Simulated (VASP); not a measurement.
## GaP: single point with PBE

Crystal: GaP.

```
CELL_PARAMETERS angstrom
0.00000 2.72540 2.72540
2.72540 0.00000 2.72540
2.72540 2.72540 0.00000
ATOMIC_POSITIONS crystal
Ga 0.00000 0.00000 0.00000
P 0.25000 0.25000 0.25000
```

| Item | Value |
| --- | --- |
| Program | VASP 6.6.1 |
| Task | single point |
| Functional | PBE |
| Potentials or basis | VASP PAW PBE potentials, release 64 (Ga_d, P) |
| Cutoff | 500 eV |
| k mesh | 8 × 8 × 8 |
| Occupations | gaussian, width 0.01 eV |
| Spin | no spin polarisation |

```json
{
  "Pressure": "2.4 GPa",
  "Band gap on the k mesh": "1.64 eV (least direct gap 1.82 eV)"
}
```

Levels at points of the mesh, in eV from the valence-band top:
| k point | band 7 | band 8 | band 9 | band 10 | band 11 | band 12 |
| --- | --- | --- | --- | --- | --- | --- |
| (0.00, 0.00, 0.00) | 0.00 | 0.00 | 0.00 | 1.83 | 3.89 | 3.89 |
| (0.50, 0.00, 0.00) | -6.63 | -1.12 | -1.12 | 1.67 | 4.72 | 4.72 |
| (0.50, 0.50, 0.00) | -6.75 | -2.68 | -2.68 | 1.66 | 1.82 | 10.60 |

Wall time 14 s on 1 thread of Intel Xeon 8481C, on a shared host, peak memory 0.16 GiB.

A k mesh can miss the band edges.
